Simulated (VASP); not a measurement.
# As in VASP: single point with PBE+D3(BJ)

Aim: the single point of As with PBE+D3(BJ).

Everything below comes from runs of VASP 6.6.1. Logs are shortened: lines on timing, memory, paths and dates and some standing lists are left out, and cuts for length are marked.

### Step 1. The cell of the first run

The cell holds a slab with vacuum, 2 atoms: a = 3.571 Å, b = 3.571 Å, c = 23.918 Å, α = 90.00°, β = 90.00°, γ = 120.00°.

### Step 2. Single point, PBE+D3(BJ)

Input file INCAR:

```
SYSTEM = As
ALGO = Normal
DIPOL = 0.5 0.5 0.679
EDIFF = 1E-6
ENCUT = 400
GGA = PE
GGA_COMPAT = .False.
IDIPOL = 3
ISIF = 2
ISMEAR = 0
IVDW = 12
LASPH = .True.
LCHARG = .False.
LDIPOL = .True.
LREAL = .False.
LWAVE = .False.
NBANDS = 12
NELM = 120
NELMDL = -8
PREC = Accurate
SIGMA = 0.04
```

Input file KPOINTS:

```
k-points
0
Gamma
  12 12 1
  0 0 0
```

Input file POSCAR:

```
As
1.0
    3.5708955110      0.0000000000      0.0000000000
   -1.7854477555      3.0924862268      0.0000000000
    0.0000000000      0.0000000000     23.9178377793
As
2
Direct
    0.6666666667      0.3333333333      0.6501159675
    0.0000000000      1.0000000000      0.7086999297
```

Potentials or basis: VASP PAW PBE potentials, release 64 (As).

Started as:

```bash
$ cat potpaw_PBE.64/As/POTCAR > POTCAR
$ mpirun -np 1 vasp_std > vasp.out
```

OUTCAR:

```text
SYSTEM = As
   EDIFF = 1E-6
   ENCUT = 400
   GGA = PE
   ISIF = 2
   ISMEAR = 0
   IVDW = 12
   LASPH = .True.
   LREAL = .False.
   NELM = 120
   NELMDL = -8
   PREC = Accurate
 IVDW          = 12

 ion  position               nearest neighbor table
   1  0.667  0.333  0.650-   2 2.49   2 2.49   2 2.49
   2  0.000  0.000  0.709-   1 2.49   1 2.49   1 2.49

  LATTYP: Found a hexagonal cell.
 ALAT       =     3.5708955110
 C/A-ratio  =     6.6979943002

  Lattice vectors:

 A1 = (   3.5708955110,   0.0000000000,   0.0000000000)
 A2 = (  -1.7854477555,   3.0924862268,   0.0000000000)
 A3 = (   0.0000000000,   0.0000000000,  23.9178377793)

Analysis of symmetry for initial positions (statically):
=====================================================================
 Subroutine PRICEL returns:
 Original cell was already a primitive cell.

 Routine SETGRP: Setting up the symmetry group for a
 hexagonal supercell.

 Subroutine GETGRP returns: Found 12 space group operations
 (whereof  6 operations were pure point group operations)
 out of a pool of 24 trial point group operations.

The static configuration has the point symmetry C_3v.
 The point group associated with its full space group is D_3d.

Analysis of symmetry for dynamics (positions and initial velocities):
=====================================================================
 Subroutine PRICEL returns:
 Original cell was already a primitive cell.

 Routine SETGRP: Setting up the symmetry group for a
 hexagonal supercell.

 Subroutine GETGRP returns: Found 12 space group operations
 (whereof  6 operations were pure point group operations)
 out of a pool of 24 trial point group operations.

The dynamic configuration has the point symmetry C_3v.
 The point group associated with its full space group is D_3d.

 Subroutine INISYM returns: Found 12 space group operations
 (whereof  6 operations are pure point group operations),
 and found     1 'primitive' translations

----------------------------------------------------------------------------------------

                                     Primitive cell

  volume of cell :     264.1234

  direct lattice vectors                    reciprocal lattice vectors
     3.570895511  0.000000000  0.000000000     0.280041798  0.161682208  0.000000000
    -1.785447755  3.092486227  0.000000000     0.000000000  0.323364415  0.000000000
     0.000000000  0.000000000 23.917837779     0.000000000  0.000000000  0.041809799

  length of vectors
     3.570895511  3.570895511 23.917837779     0.323364415  0.323364415  0.041809799

  position of ions in fractional coordinates (direct lattice)
     0.666666667  0.333333333  0.650115967
     0.000000000  0.000000000  0.708699930

  ion indices of the primitive-cell ions
   primitive index   ion index
                 1           1
                 2           2

----------------------------------------------------------------------------------------

 KPOINTS: k-points

Automatic generation of k-mesh.
 Grid dimensions read from file:
 generate k-points for:   12   12    1

 Generating k-lattice:

  Cartesian coordinates                     Fractional coordinates (reciprocal lattice)
     0.023336817  0.013473517  0.000000000     0.083333333  0.000000000  0.000000000
     0.000000000  0.026947035  0.000000000     0.000000000  0.083333333  0.000000000
     0.000000000  0.000000000  0.041809799     0.000000000  0.000000000  1.000000000

  Length of vectors
     0.026947035  0.026947035  0.041809799

  Shift w.r.t. Gamma in fractional coordinates (k-lattice)
     0.000000000  0.000000000  0.000000000

 Subroutine IBZKPT returns following result:
 ===========================================

 Found     19 irreducible k-points:

 Following reciprocal coordinates:
            Coordinates               Weight
  0.000000  0.000000  0.000000      1.000000
  0.083333 -0.000000  0.000000      6.000000
  0.166667 -0.000000  0.000000      6.000000
  0.250000 -0.000000  0.000000      6.000000
  0.333333 -0.000000  0.000000      6.000000
  0.416667 -0.000000  0.000000      6.000000
[... 11 lines left out ...]
  0.333333  0.250000  0.000000     12.000000
  0.333333  0.333333  0.000000      2.000000
   k-points           NKPTS =     19   k-points in BZ     NKDIM =     19   number of bands    NBANDS=     12
   number of dos      NEDOS =    301   number of ions     NIONS =      2
   total plane-waves  NPLWV =  92160
   dimension x,y,z NGX =    24 NGY =   24 NGZ =  160
   dimension x,y,z NGXF=    48 NGYF=   48 NGZF=  320
   ions per type =               2
   NGX,Y,Z   is equivalent  to a cutoff of  11.17, 11.17, 11.12 a.u.
   NGXF,Y,Z  is equivalent  to a cutoff of  22.35, 22.35, 22.24 a.u.
 SYSTEM =  As
   PREC   = accura    normal or accurate (medium, high low for compatibility)
   ISTART =      0    job   : 0-new  1-cont  2-samecut
   ICHARG =      2    charge: 1-file 2-atom 10-const
   ISPIN  =      1    spin polarized calculation?
   LNONCOLLINEAR =      F non collinear calculations
   LSORBIT =      F    spin-orbit coupling
   LASPH  =      T    aspherical Exc in radial PAW
   ENCUT  =  400.0 eV  29.40 Ry    5.42 a.u.   5.82  5.82 39.00*2*pi/ulx,y,z
   NELM   =    120;   NELMIN=  2; NELMDL= -8     # of ELM steps
   EDIFF  = 0.1E-05   stopping-criterion for ELM
   LREAL  =      F    real-space projection
   EDIFFG = 0.1E-04   stopping-criterion for IOM
   NSW    =      0    number of steps for IOM
   IBRION =     -1    ionic relax: 0-MD 1-quasi-New 2-CG
   NFREE  =      0    steps in history (QN), initial steepest desc. (CG)
   ISIF   =      2    stress and relaxation
   ISYM   =      2    0-nonsym 1-usesym 2-fastsym
   POTIM  = 0.5000    time-step for ionic-motion
   TEBEG  =    0.0;   TEEND  =   0.0 temperature during run
   PSTRESS=    0.0 pullay stress
   NELECT =      10.0000    total number of electrons
   NUPDOWN=      -1.0000    fix difference up-down
   EMIN   =  10.00;   EMAX   =-10.00  energy-range for DOS
   EFERMI =   0.00;   METHOD = LEGACY
   ISMEAR =     0;   SIGMA  =   0.04  broadening in eV -4-tet -1-fermi 0-gaus
   EFERMI_NEDOS =   21; number of points for ismear=-14 and -15
   IALGO  =     38    algorithm
   IMIX   =      4    mixing-type and parameters
     AMIX     =   0.40;   BMIX     =  1.00
     AMIX_MAG =   1.60;   BMIX_MAG =  1.00
  volume/ion in A,a.u.               =     132.06       891.20
  Fermi-wavevector in a.u.,A,eV,Ry     =   0.549717  1.038815  4.111529  0.302189
  Thomas-Fermi vector in A             =   1.580970
   LORBIT       =      0    0 simple, 1 ext, 2 COOP (PROOUT), +10 PAW based schemes
   GGA     = PE    functional components
   LHFCALC =     F    Hartree Fock is set to
   AEXX    =    0.0000 exact exchange contribution
   IVDW    =    12    specifies the selected vdW correction
   LEPSILON=     F    determine dielectric tensor
   LRPA    =     F    only Hartree local field effects (RPA)
 non-spin polarized calculation
 Gauss-broadening in eV      SIGMA  =   0.04
  energy-cutoff  :      400.00
  volume of cell :      264.12
 maximum number of plane-waves:      4822
 NGX is ok and might be reduce to    24

 dipolmoment           0.000000      0.000000     -0.000000 electrons x Angstroem

 number of electron      10.0000000 magnetization

 dipolmoment           0.000000      0.000000      0.000000 electrons x Angstroem

 Free energy of the ion-electron system (eV)
  ---------------------------------------------------
  ext. energy  EPLUGINS =         0.00000000
  ---------------------------------------------------
  free energy    TOTEN  =        -9.32849845 eV

  energy without entropy =       -9.32849845  energy(sigma->0) =       -9.32849845

 E-fermi :  -3.4817     XC(G=0):  -2.2050

 val. band max:       -3.6676131559   @ k =   0.0000   0.0000   0.0000
 cond. band min:      -2.1318031829   @ k =   0.3333  -0.0000   0.0000
 fundamental gap:      1.5358099730
 Fermi energy:        -3.4816807417

 k-point     1 :       0.0000    0.0000    0.0000
  band No.  band energies     occupation
      1     -17.3521      2.00000
      2     -10.9720      2.00000
      3      -4.3834      2.00000
      4      -3.6676      2.00000
      5      -3.6676      2.00000
      6      -1.6365      0.00000
      7      -0.1606      0.00000
      8      -0.1606      0.00000
      9       1.0788      0.00000
     10       1.3241      0.00000
     11       1.8543      0.00000
     12       2.2378      0.00000

 k-point     2 :       0.0833   -0.0000    0.0000
  band No.  band energies     occupation
      1     -17.2574      2.00000
      2     -10.9528      2.00000
      3      -4.5841      2.00000
      4      -4.3344      2.00000
      5      -3.8824      2.00000
      6      -1.0354      0.00000
      7      -0.2613      0.00000
      8       0.0553      0.00000
      9       1.2199      0.00000
     10       1.4370      0.00000
     11       1.9633      0.00000
     12       2.3513      0.00000

 k-point     3 :       0.1667   -0.0000    0.0000
  band No.  band energies     occupation
      1     -16.9763      2.00000
      2     -10.9424      2.00000
      3      -5.9543      2.00000
      4      -4.3565      2.00000
      5      -4.2245      2.00000
      6      -1.4257      0.00000
      7       0.4441      0.00000
      8       0.4730      0.00000
      9       1.5652      0.00000
     10       1.7908      0.00000
     11       2.2846      0.00000
     12       2.6752      0.00000
[... 211 lines left out ...]
 k-point    18 :       0.3333    0.2500    0.0000
  band No.  band energies     occupation
      1     -14.3504      2.00000
      2     -13.1004      2.00000
      3      -7.9490      2.00000
      4      -6.2542      2.00000
      5      -5.3270      2.00000
      6      -1.5489      0.00000
      7       0.3490      0.00000
      8       0.9793      0.00000
      9       4.0613      0.00000
     10       4.6373      0.00000
     11       4.8553      0.00000
     12       5.3898      0.00000

 k-point    19 :       0.3333    0.3333    0.0000
  band No.  band energies     occupation
      1     -13.7076      2.00000
      2     -13.7076      2.00000
      3      -8.1884      2.00000
      4      -5.7697      2.00000
      5      -5.7697      2.00000
      6      -1.8038      0.00000
      7       0.8436      0.00000
      8       0.8436      0.00000
      9       4.3523      0.00000
     10       5.2946      0.00000
     11       5.2946      0.00000
     12       6.0727      0.00000

------------------------ aborting loop because EDIFF is reached ----------------------------------------

 vacuum level on the upper side and lower side of the slab       (xc-potential included)        -0.012        -0.012

 Edisp (eV)   -0.42373

 E8    (eV) :    -0.1922

  FORCE on cell =-STRESS in cart. coord.  units (eV):
  Direction    XX          YY          ZZ          XY          YZ          ZX
  --------------------------------------------------------------------------------------
  -------------------------------------------------------------------------------------
  Total       0.05177     0.05177     0.06319     0.00000     0.00000    -0.00000
  in kB       0.31406     0.31406     0.38329     0.00000     0.00000    -0.00000
  external pressure =        0.34 kB  Pullay stress =        0.00 kB

 VOLUME and BASIS-vectors are now :
 -----------------------------------------------------------------------------
  energy-cutoff  :      400.00
  volume of cell :      264.12
      direct lattice vectors                 reciprocal lattice vectors
     3.570895511  0.000000000  0.000000000     0.280041798  0.161682208  0.000000000
    -1.785447755  3.092486227  0.000000000     0.000000000  0.323364415  0.000000000
     0.000000000  0.000000000 23.917837779     0.000000000  0.000000000  0.041809799

 POSITION                                       TOTAL-FORCE (eV/Angst)
 -----------------------------------------------------------------------------------
      1.78545      1.03083     15.54937        -0.000000      0.000000     -0.050688
      0.00000      0.00000     16.95057         0.000000      0.000000      0.050688
 -----------------------------------------------------------------------------------
    total drift:                               -0.000000      0.000000      0.000005

  FREE ENERGIE OF THE ION-ELECTRON SYSTEM (eV)
  ---------------------------------------------------
  free  energy   TOTEN  =        -9.7522279694 eV

  energy  without entropy=       -9.7522279694  energy(sigma->0) =       -9.75222797

 vacuum level on the upper side and lower side of the slab         1.583         1.582
```

It used 82 s of CPU time on 1 thread of Intel Xeon 8481C, on a shared host.

Results:

```
Free energy                : -9.7522 eV
Largest force              : 0.051 eV/Å
Band gap on the k mesh     : 1.54 eV (least direct gap 2.03 eV)
Dispersion energy per atom : -0.212 eV
```

Forces in eV/Å, atoms in the order of the input:
```
As   0.000  0.000 -0.051
As   0.000  0.000  0.051
```
